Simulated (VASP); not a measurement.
Set up this calculation in VASP 6.6.1, as the native input.

```yaml
Task: single point
Functional: PBE
Potentials_or_basis: VASP PAW PBE potentials, release 64 (Si, Ta_pv, O)
Cutoff: 520 eV
k_mesh: 6 × 6 × 6
Occupations: fermi-dirac, width 0.0771 eV
Spin: no spin polarisation
Dipole_correction: no
k_mesh_for_the_DOS: 9 × 9 × 9
Occupations_for_the_DOS: tetrahedron
Further_INCAR_settings: ALGO = Normal; EDIFF = 1e-06
```

TaSiO3:

```
Si Ta O
1.0
     2.34988    4.07011    0.00000
    -2.34988    4.07011    0.00000
     0.00000   -2.71341    4.49233
Si Ta O
2 2 6
Direct
  0.15768 0.15768 0.47304
  0.84232 0.84232 0.52696
  0.35970 0.35970 0.07910
  0.64030 0.64030 0.92090
  0.56217 0.95547 0.72231
  0.20467 0.56217 0.72231
  0.95547 0.20467 0.72231
  0.43783 0.04453 0.27769
  0.79533 0.43783 0.27769
  0.04453 0.79533 0.27769
```

The input as run:

POSCAR

```
TaSiO3
1.0
    2.3498820000      4.0701100000      0.0000000000
   -2.3498820000      4.0701100000      0.0000000000
    0.0000000000     -2.7134070000      4.4923270000
Si Ta O
2 2 6
Direct
    0.1576800000      0.1576800000      0.4730400000
    0.8423200000      0.8423200000      0.5269600000
    0.3597000000      0.3597000000      0.0791000000
    0.6403000000      0.6403000000      0.9209000000
    0.5621700000      0.9554700000      0.7223100000
    0.2046700000      0.5621700000      0.7223100000
    0.9554700000      0.2046700000      0.7223100000
    0.4378300000      0.0445300000      0.2776900000
    0.7953300000      0.4378300000      0.2776900000
    0.0445300000      0.7953300000      0.2776900000
```

INCAR.step1

```
SYSTEM = TaSiO3
PREC = Accurate ; ENCUT = 520
EDIFF = 1E-6 ; ISMEAR = -1
SIGMA = 0.0771 ; LREAL = .False.
LASPH = .True. ; NELM = 120
ALGO = Normal ; ISIF = 2
LWAVE = .False. ; LCHARG = .True.
LMAXMIX = 4 ; GGA = PE
NBANDS = 44 ; GGA_COMPAT = .False.
NEDOS = 2001 ; LORBIT = 11
```

KPOINTS.step1

```
Automatic mesh
0
Gamma
  6 6 6
  0 0 0
```

INCAR.step2

```
SYSTEM = TaSiO3
PREC = Accurate ; ENCUT = 520
EDIFF = 1E-6 ; ISMEAR = -5
SIGMA = 0.0771 ; LREAL = .False.
LASPH = .True. ; NELM = 120
ALGO = Normal ; ISIF = 2
LWAVE = .False. ; LCHARG = .False.
LMAXMIX = 4 ; GGA = PE
LORBIT = 11 ; NEDOS = 1001
ICHARG = 11 ; GGA_COMPAT = .False.
```

KPOINTS.step2

```
Automatic mesh
0
Gamma
  9 9 9
  0 0 0
```

Potentials or basis: VASP PAW PBE potentials, release 64 (Si, Ta_pv, O).

Run with:

```bash
$ cat potpaw_PBE.64/Si/POTCAR potpaw_PBE.64/Ta_pv/POTCAR potpaw_PBE.64/O/POTCAR > POTCAR
$ cp INCAR.step1 INCAR
$ cp KPOINTS.step1 KPOINTS
$ mpirun -np 1 vasp_std > vasp.out
$ cp INCAR.step2 INCAR
$ cp KPOINTS.step2 KPOINTS
$ mpirun -np 1 vasp_std > vasp.out
```

Results of the run:

* Valence electrons inside the program's atomic spheres: Si 1.51; Ta 9.41; O 5.22

Run time: 7.2 min on 1 thread of Oxide Virtual Turin-like Processor (shared host), peak memory 0.42 GiB.
